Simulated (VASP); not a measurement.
# Si4Cl (Cm) in VASP: single point with PBE

Aim: the single point of Si4Cl with PBE.

Program: VASP 6.6.1. These are calculated values, not measurements. Logs are shortened: lines on timing, memory, paths and dates and some standing lists are left out, and cuts for length are marked.

**1. The cell of the first run**

It takes space group Cm (No. 8, monoclinic). The conventional cell has a = 5.403 Å, b = 10.132 Å, c = 3.838 Å, α = 90.00°, β = 113.53°, γ = 90.00°. Within 3.1 Å of Si (site symmetry 1) lie 4 Si at 2.32 to 2.44 Å and 2 Cl at 3.05 Å. Within 3.1 Å of Si (site symmetry 1) lie 5 Si at 2.32 to 2.73 Å and 1 Cl at 3.04 Å. Cl (site symmetry m) has 18 Si at 3.04 to 3.94 Å and 2 Cl at 3.84 Å within 4.0 Å.

The cell was generated, and may not be a known phase.

**2. Single point, PBE**

INCAR reads:

```
PREC = Accurate
ENCUT = 500
EDIFF = 1E-6
ISMEAR = 0
SIGMA = 0.2
LREAL = F
LASPH = T
NELM = 120
ALGO = Normal
ISIF = 2
LWAVE = F
LCHARG = F
GGA = PE
NBANDS = 20
GGA_COMPAT = F
```

KPOINTS reads:

```
regular mesh
0
Gamma
  4 4 4
```

POSCAR reads:

```
Si4Cl
1.0
    2.7001921873     -5.0661647568     -0.0766724215
    2.7001921873      5.0661647568     -0.0766724215
   -1.4321622106      0.0000000000      3.5612885901
Si Cl
4 1
Direct
    0.1963059408      0.9600541066      0.8499453200
    0.9600541066      0.1963059408      0.8499453200
    0.1561397488      0.6949584657      0.2519038131
    0.6949584657      0.1561397488      0.2519038131
    0.5170808281      0.5170808281      0.6341531640
```

Potentials or basis: VASP PAW PBE potentials, release 64 (Si, Cl).

Run with:

```
cat potpaw_PBE.64/Si/POTCAR potpaw_PBE.64/Cl/POTCAR > POTCAR
mpirun -np 1 vasp_std > vasp.out
```

OUTCAR:

```text
PREC = Accurate
   ENCUT = 500
   EDIFF = 1E-6
   ISMEAR = 0
   LREAL = F
   LASPH = T
   NELM = 120
   ISIF = 2
   GGA = PE

 ion  position               nearest neighbor table
   1  0.196  0.960  0.850-   3 2.32   2 2.39   3 2.40   4 2.44
   2  0.960  0.196  0.850-   4 2.32   1 2.39   4 2.40   3 2.44
   3  0.156  0.695  0.252-   1 2.32   1 2.40   2 2.44   4 2.73   4 2.73
   4  0.695  0.156  0.252-   2 2.32   2 2.40   1 2.44   3 2.73   3 2.73
   5  0.517  0.517  0.634-

  LATTYP: Found a base centered monoclinic cell.
 ALAT       =     5.4025610625
 B/A-ratio  =     1.8754678376
 C/A-ratio  =     0.7104911280
 COS(beta)  =    -0.3992911688

  Lattice vectors:

 A1 = (   2.7001921873,  -5.0661647568,  -0.0766724215)
 A2 = (   2.7001921873,   5.0661647568,  -0.0766724215)
 A3 = (  -1.4321622106,   0.0000000000,   3.5612885901)

Analysis of symmetry for initial positions (statically):
=====================================================================
 Subroutine PRICEL returns:
 Original cell was already a primitive cell.

 Routine SETGRP: Setting up the symmetry group for a
 base centered monoclinic supercell.

 Subroutine GETGRP returns: Found  2 space group operations
 (whereof  2 operations were pure point group operations)
 out of a pool of  4 trial point group operations.

The static configuration has the point symmetry C_1h.

Analysis of symmetry for dynamics (positions and initial velocities):
=====================================================================
 Subroutine PRICEL returns:
 Original cell was already a primitive cell.

 Routine SETGRP: Setting up the symmetry group for a
 base centered monoclinic supercell.

 Subroutine GETGRP returns: Found  2 space group operations
 (whereof  2 operations were pure point group operations)
 out of a pool of  4 trial point group operations.

The dynamic configuration has the point symmetry C_1h.

 Subroutine INISYM returns: Found  2 space group operations
 (whereof  2 operations are pure point group operations),
 and found     1 'primitive' translations

----------------------------------------------------------------------------------------

                                     Primitive cell

  volume of cell :      96.3215

  direct lattice vectors                    reciprocal lattice vectors
     2.700192187 -5.066164757 -0.076672422     0.187310915 -0.098693987  0.075326559
     2.700192187  5.066164757 -0.076672422     0.187310915  0.098693987  0.075326559
    -1.432162211  0.000000000  3.561288590     0.008065385  0.000000000  0.284040710

  length of vectors
     5.741336243  5.741336243  3.838471704     0.224721989  0.224721989  0.284155196

  position of ions in fractional coordinates (direct lattice)
     0.196305941  0.960054107  0.849945320
     0.960054107  0.196305941  0.849945320
     0.156139749  0.694958466  0.251903813
     0.694958466  0.156139749  0.251903813
     0.517080828  0.517080828  0.634153164

  ion indices of the primitive-cell ions
   primitive index   ion index
                 1           1
                 2           2
                 3           3
                 4           4
                 5           5

----------------------------------------------------------------------------------------

 KPOINTS: regular mesh

Automatic generation of k-mesh.
 Grid dimensions read from file:
 generate k-points for:    4    4    4

 Generating k-lattice:

  Cartesian coordinates                     Fractional coordinates (reciprocal lattice)
     0.046827729 -0.024673497  0.018831640     0.250000000  0.000000000  0.000000000
     0.046827729  0.024673497  0.018831640     0.000000000  0.250000000  0.000000000
     0.002016346  0.000000000  0.071010177    -0.000000000 -0.000000000  0.250000000

  Length of vectors
     0.056180497  0.056180497  0.071038799

  Shift w.r.t. Gamma in fractional coordinates (k-lattice)
     0.000000000  0.000000000  0.000000000

 Subroutine IBZKPT returns following result:
 ===========================================

 Found     24 irreducible k-points:

 Following reciprocal coordinates:
            Coordinates               Weight
  0.000000  0.000000  0.000000      1.000000
  0.250000 -0.000000  0.000000      4.000000
  0.500000 -0.000000  0.000000      2.000000
  0.250000  0.250000  0.000000      2.000000
  0.500000  0.250000  0.000000      4.000000
 -0.250000  0.250000  0.000000      2.000000
[... 16 lines left out ...]
 -0.250000  0.250000  0.500000      2.000000
  0.500000  0.500000  0.500000      1.000000
   k-points           NKPTS =     24   k-points in BZ     NKDIM =     24   number of bands    NBANDS=     20
   number of dos      NEDOS =    301   number of ions     NIONS =      5
   total plane-waves  NPLWV =  49392
   dimension x,y,z NGX =    42 NGY =   42 NGZ =   28
   dimension x,y,z NGXF=    84 NGYF=   84 NGZF=   56
   ions per type =               4   1
   NGX,Y,Z   is equivalent  to a cutoff of  12.16, 12.16, 12.13 a.u.
   NGXF,Y,Z  is equivalent  to a cutoff of  24.32, 24.32, 24.25 a.u.
 SYSTEM =  unknown system
   PREC   = accura    normal or accurate (medium, high low for compatibility)
   ISTART =      0    job   : 0-new  1-cont  2-samecut
   ICHARG =      2    charge: 1-file 2-atom 10-const
   ISPIN  =      1    spin polarized calculation?
   LNONCOLLINEAR =      F non collinear calculations
   LSORBIT =      F    spin-orbit coupling
   LASPH  =      T    aspherical Exc in radial PAW
   ENCUT  =  500.0 eV  36.75 Ry    6.06 a.u.  10.47 10.47  7.00*2*pi/ulx,y,z
   NELM   =    120;   NELMIN=  2; NELMDL= -5     # of ELM steps
   EDIFF  = 0.1E-05   stopping-criterion for ELM
   LREAL  =      F    real-space projection
   EDIFFG = 0.1E-04   stopping-criterion for IOM
   NSW    =      0    number of steps for IOM
   IBRION =     -1    ionic relax: 0-MD 1-quasi-New 2-CG
   NFREE  =      0    steps in history (QN), initial steepest desc. (CG)
   ISIF   =      2    stress and relaxation
   ISYM   =      2    0-nonsym 1-usesym 2-fastsym
   POTIM  = 0.5000    time-step for ionic-motion
   TEBEG  =    0.0;   TEEND  =   0.0 temperature during run
   PSTRESS=    0.0 pullay stress
   NELECT =      23.0000    total number of electrons
   NUPDOWN=      -1.0000    fix difference up-down
   EMIN   =  10.00;   EMAX   =-10.00  energy-range for DOS
   EFERMI =   0.00;   METHOD = LEGACY
   ISMEAR =     0;   SIGMA  =   0.20  broadening in eV -4-tet -1-fermi 0-gaus
   EFERMI_NEDOS =   21; number of points for ismear=-14 and -15
   IALGO  =     38    algorithm
   IMIX   =      4    mixing-type and parameters
     AMIX     =   0.40;   BMIX     =  1.00
     AMIX_MAG =   1.60;   BMIX_MAG =  1.00
  volume/ion in A,a.u.               =      19.26       130.00
  Fermi-wavevector in a.u.,A,eV,Ry     =   1.015647  1.919295 14.034950  1.031540
  Thomas-Fermi vector in A             =   2.148945
   LORBIT       =      0    0 simple, 1 ext, 2 COOP (PROOUT), +10 PAW based schemes
   GGA     = PE    functional components
   LHFCALC =     F    Hartree Fock is set to
   AEXX    =    0.0000 exact exchange contribution
   IVDW    =     0    specifies the selected vdW correction
   LEPSILON=     F    determine dielectric tensor
   LRPA    =     F    only Hartree local field effects (RPA)
 non-spin polarized calculation
 Gauss-broadening in eV      SIGMA  =   0.20
  energy-cutoff  :      500.00
  volume of cell :       96.32
 maximum number of plane-waves:      2460
 NGX is ok and might be reduce to    42

 number of electron      23.0000000 magnetization

 Free energy of the ion-electron system (eV)
  ---------------------------------------------------
  ext. energy  EPLUGINS =         0.00000000
  ---------------------------------------------------
  free energy    TOTEN  =       -22.16250331 eV

  energy without entropy =      -22.12619014  energy(sigma->0) =      -22.14434673

 E-fermi :   5.7811     XC(G=0):  -9.7556

 val. band max:        5.7787764452   @ k =   0.0000   0.0000   0.0000
 cond. band min:       5.9693959263   @ k =   0.5000   0.5000   0.0000
 fundamental gap:      0.1906194811
 Fermi energy:         5.7811499776

 k-point     1 :       0.0000    0.0000    0.0000
  band No.  band energies     occupation
      1      -9.4071      2.00000
      2      -5.5659      2.00000
      3      -2.0526      2.00000
      4      -0.1560      2.00000
      5       0.2550      2.00000
      6       1.2623      2.00000
[... 12 lines left out ...]
     19      11.5990      0.00000
     20      13.1356      0.00000

 k-point     2 :       0.2500   -0.0000    0.0000
  band No.  band energies     occupation
      1      -9.3271      2.00000
      2      -5.4503      2.00000
      3      -3.1375      2.00000
      4      -0.7581      2.00000
      5       0.4152      2.00000
      6       2.3166      2.00000
[... 12 lines left out ...]
     19      11.9166      0.00000
     20      12.0363      0.00000

 k-point     3 :       0.5000   -0.0000    0.0000
  band No.  band energies     occupation
      1      -9.2443      2.00000
      2      -5.1003      2.00000
      3      -4.2245      2.00000
      4      -1.1447      2.00000
      5       1.6333      2.00000
      6       2.0599      2.00000
[... 12 lines left out ...]
     19      11.4071      0.00000
     20      11.8379      0.00000

 k-point     4 :       0.2500    0.2500    0.0000
  band No.  band energies     occupation
      1      -9.2446      2.00000
      2      -5.0377      2.00000
      3      -4.3419      2.00000
      4      -0.8396      2.00000
      5       0.8176      2.00000
      6       2.5719      2.00000
[... 429 lines left out ...]
 k-point    23 :      -0.2500    0.2500    0.5000
  band No.  band energies     occupation
      1      -9.0860      2.00000
      2      -3.9803      2.00000
      3      -2.6537      2.00000
      4      -1.5787      2.00000
      5      -0.6794      2.00000
      6       0.9505      2.00000
[... 12 lines left out ...]
     19      13.2819      0.00000
     20      13.5644      0.00000

 k-point    24 :       0.5000    0.5000    0.5000
  band No.  band energies     occupation
      1      -9.0745      2.00000
      2      -3.6165      2.00000
      3      -2.9608      2.00000
      4      -1.9290      2.00000
      5      -0.9632      2.00000
      6       0.7211      2.00000
[... 12 lines left out ...]
     19      11.3035      0.00000
     20      13.1473      0.00000

------------------------ aborting loop because EDIFF is reached ----------------------------------------

  FORCE on cell =-STRESS in cart. coord.  units (eV):
  Direction    XX          YY          ZZ          XY          YZ          ZX
  --------------------------------------------------------------------------------------
  -------------------------------------------------------------------------------------
  Total        0.1147580     -0.0342071      0.1647449      0.0000000      0.0000000     -0.0029011
  in kB        1.9088425     -0.5689877      2.7403067      0.0000000      0.0000000     -0.0482558
  external PRESSURE =       1.3600538 kB  Pullay stress =       0.0000000 kB

 VOLUME and BASIS-vectors are now :
 -----------------------------------------------------------------------------
  energy-cutoff  :      500.00
  volume of cell :       96.32
      direct lattice vectors                 reciprocal lattice vectors
     2.700192187 -5.066164757 -0.076672422     0.187310915 -0.098693987  0.075326559
     2.700192187  5.066164757 -0.076672422     0.187310915  0.098693987  0.075326559
    -1.432162211  0.000000000  3.561288590     0.008065385  0.000000000  0.284040710

 POSITION                                       TOTAL-FORCE (eV/Angst)
 -----------------------------------------------------------------------------------
      1.90513      3.86927      2.93824         0.017787     -0.051556     -0.035865
      1.90513     -3.86927      2.93824         0.017787      0.051556     -0.035865
      1.93736      2.72974      0.83185        -0.017362     -0.016620      0.055930
      1.93736     -2.72974      0.83185        -0.017362      0.016620      0.055930
      1.88423      0.00000      2.17911        -0.000849      0.000000     -0.040129
 -----------------------------------------------------------------------------------
    total drift:                               -0.000192     -0.000000     -0.000217

  FREE ENERGIE OF THE ION-ELECTRON SYSTEM (eV)
  ---------------------------------------------------
  free  energy   TOTEN  =       -22.1625033108 eV

  energy  without entropy=      -22.1261901420  energy(sigma->0) =      -22.14434673
```

Run time: 34 s. Hardware: 1 thread of Intel Xeon 8481C, shared host; peak memory 0.22 GiB.

Results:

| Quantity | Value |
| --- | --- |
| Free energy | -22.1625 eV |
| Pressure | 0.1 GPa |
| Largest force | 0.065 eV/Å |
| Band gap on the k mesh | zero (an odd number of electrons rules out a gap without spin polarisation) |

Forces in eV/Å, atoms in the order of the input:
```
Si   0.018 -0.052 -0.036
Si   0.018  0.052 -0.036
Si  -0.017 -0.017  0.056
Si  -0.017  0.017  0.056
Cl  -0.001  0.000 -0.040
```

Caveat: the k points lie up to 0.45 Å⁻¹ apart, too coarse for converged energies and pressures of a metal; an odd number of electrons without spin polarisation forces a metal; a magnetic or distorted state may lie lower.

The gap in the log of VASP goes by the Fermi energy; the results here count the filled bands.